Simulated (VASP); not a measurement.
Set up this calculation in VASP 6.6.1, as the native input.

```yaml
Task: single point
Functional: PBE
Potentials_or_basis: VASP PAW PBE potentials, release 64 (Te, F, In_d)
Cutoff: 600 eV
k_mesh: 4 × 4 × 4
Occupations: gaussian, width 0.05 eV
Spin: no spin polarisation
Dipole_correction: no
Further_INCAR_settings: ALGO = Normal; EDIFF = 1e-06; NBANDS = 34
```

The structure of In3TeF lies in POSCAR:

```
In3TeF
1.0
    5.2873311427      0.0000000000      0.0000000000
    0.0000000000      5.2873311427      0.0000000000
    0.0000000000      0.0000000000      5.2873311427
Te F In
1 1 3
Direct
    0.0000000000      0.0000000000      0.0000000000
    0.5000000000      0.5000000000      0.5000000000
    0.5000000000      0.5000000000      0.0000000000
    0.5000000000      0.0000000000      0.5000000000
    0.0000000000      0.5000000000      0.5000000000
```

One way to write it, as run:

INCAR

```
SYSTEM = In3TeF
  PREC = Accurate
  ENCUT = 600
  EDIFF = 1E-6
  ISMEAR = 0
  SIGMA = 0.05
  LREAL = .FALSE.
  LASPH = .TRUE.
  NELM = 120
  ALGO = Normal
  ISIF = 2
  LWAVE = .FALSE.
  LCHARG = .FALSE.
  GGA = PE
  NBANDS = 34
  GGA_COMPAT = .FALSE.
```

KPOINTS

```
regular mesh
0
G
  4 4 4
  0 0 0
```

Potentials or basis: VASP PAW PBE potentials, release 64 (Te, F, In_d).

The run is started by

```bash
$ cat potpaw_PBE.64/Te/POTCAR potpaw_PBE.64/F/POTCAR potpaw_PBE.64/In_d/POTCAR > POTCAR
$ mpirun -np 1 vasp_std > vasp.out
```

Results of the run:

```json
{
  "Pressure": "-0.9 GPa",
  "Band gap on the k mesh": "zero (bands 26 and 27 overlap by 0.19 eV)"
}
```

Caveat: spin-orbit coupling is left out, which moves the levels of the heavy elements.

Run time: 120 s on 1 thread of Intel(R) Xeon(R) Processor (Emerald Rapids), on a shared host, peak memory 0.28 GiB.
